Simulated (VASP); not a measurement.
Here is a VASP 6.6.1 calculation.

INCAR

```
SYSTEM = RbCl
PREC = Accurate ; ENCUT = 400
EDIFF = 1E-8 ; ISMEAR = -1
SIGMA = 0.02 ; LREAL = .FALSE.
LASPH = .TRUE. ; NELM = 120
ALGO = Normal ; ISIF = 2
LWAVE = .FALSE. ; LCHARG = .FALSE.
GGA = PS ; LEFG = .TRUE.
NBANDS = 15 ; GGA_COMPAT = .FALSE.
```

Contents of KPOINTS:

```
regular mesh
0
G
  8 8 8
  0 0 0
```

POSCAR

```
RbCl
1.0
    0.0000000000      3.2639895861      3.2639895861
    3.2639895861      0.0000000000      3.2639895861
    3.2639895861      3.2639895861      0.0000000000
Rb Cl
1 1
Direct
    0.0000000000      0.0000000000      0.0000000000
    0.5000000000      0.5000000000      0.5000000000
```

Potentials or basis: VASP PAW PBE potentials, release 64 (Rb_sv, Cl).

Command:

```bash
$ cat potpaw_PBE.64/Rb_sv/POTCAR potpaw_PBE.64/Cl/POTCAR > POTCAR
$ mpirun -np 1 vasp_std > vasp.out
```

Task: What does it give for the band gap on the k mesh?

Result: 4.91 eV, direct.

Task: What does it give for the pressure?

Result: 0.1 GPa.

Caveat: without QUAD_EFG the Cq values of the log hold for a quadrupole moment of 1 mb, not for the nuclei; the PAW data sets were made with another functional, which shifts forces and pressure a little. A k mesh can miss the band edges.

Cost: the VASP run behind this (2 atoms in its input) took 38 s of wall time on one MPI rank of Intel Xeon 8259CL. The host was shared, so the time is rough.
